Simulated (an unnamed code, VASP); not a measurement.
## W: VASP beside the unnamed code

```
W
1.0
    -1.58420    1.58420    1.58420
     1.58420   -1.58420    1.58420
     1.58420    1.58420   -1.58420
W
1
Direct
  0.00000 0.00000 0.00000
```

Alike in both runs: functional r2SCAN; k mesh 18 × 18 × 18; occupations gaussian, width 0.1 eV; no spin polarisation.

The unnamed code relaxed the structure, and its values are those at the end. VASP's run is a single point on that final structure, the one shown.

```csv
,VASP,unnamed code
version,VASP 6.6.1,unnamed code
potentials or method,"VASP PAW PBE potentials, release 64 (W_sv)","scalar-relativistic, plane waves, PAW"
plane-wave cutoff (eV),520,500
valence electrons in the cell,14,14
```

```csv
,VASP,unnamed code,unnamed code less VASP
gap on the k mesh at the Fermi level (eV),none,none,-
pressure (GPa),1.2,0.0,-1.24
```

VASP's potentials were made for PBE, not for r2SCAN. A gap of «none» marks a metal or a gap that the smearing closes.

Spin-orbit coupling is off throughout.

How long it took:

|  | VASP | unnamed code |
| --- | --- | --- |
| wall time | not given | 35 s |
| run on | 1 core | 1 thread |
| processor | Intel Xeon 8259CL | not recorded |
| launch command | `mpirun -np 1 vasp_std > vasp.out` | `dft run input.yaml --threads 1 --pin off --max-ram 1331MiB --backend cpu --events-out ev --progress --plain --runs-dir out` |

Each time is that of a single run on a host shared with other jobs, which can slow it. The unnamed code's time covers its whole relaxation, of 4 steps. The unnamed code was a development build. These times show the scale of the cost.
